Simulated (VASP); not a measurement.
Here is a VASP 6.6.1 calculation.

The input INCAR:

```
  PREC = Accurate
  ENCUT = 400
  EDIFF = 1E-6
  ISMEAR = 1
  SIGMA = 0.1
  LREAL = False
  LASPH = True
  NELM = 120
  ALGO = Normal
  ISIF = 2
  LWAVE = False
  LCHARG = False
  LDIPOL = True
  IDIPOL = 3
  DIPOL = 0.5 0.5 0.649
  GGA = PE
  NBANDS = 14
  GGA_COMPAT = False
  NELMDL = -8
```

File KPOINTS:

```
regular mesh
0
Gamma
  21 21 1
```

POSCAR

```
Al
1.0
    3.0028735734      0.0000000291      0.0000000000
   -1.5014368119      2.6005647843      0.0000000000
    0.0000000000      0.0000000000     27.1770683641
Al
4
Direct
    0.6666666667      0.3333333333      0.5261772897
    0.3333333333      0.6666666667      0.6090996800
    1.0000000000      0.0000000000      0.6899792548
    0.6666666667      0.3333333333      0.7723580379
```

Potentials or basis: VASP PAW PBE potentials, release 64 (Al).

The run is started by

```sh
$ cat potpaw_PBE.64/Al/POTCAR > POTCAR
$ mpirun -np 1 vasp_std > vasp.out
```

(1) Predict the largest force.

(2) Predict the band gap on the k mesh.

Results:

(1) 0.051 eV/Å.

(2) zero (bands 6 and 7 overlap by 2.56 eV).

Timing: the PBE single point behind this (4 atoms in its input) needed 5.6 min of wall time on one MPI rank of Intel Xeon 8481C. The host was shared with other jobs.
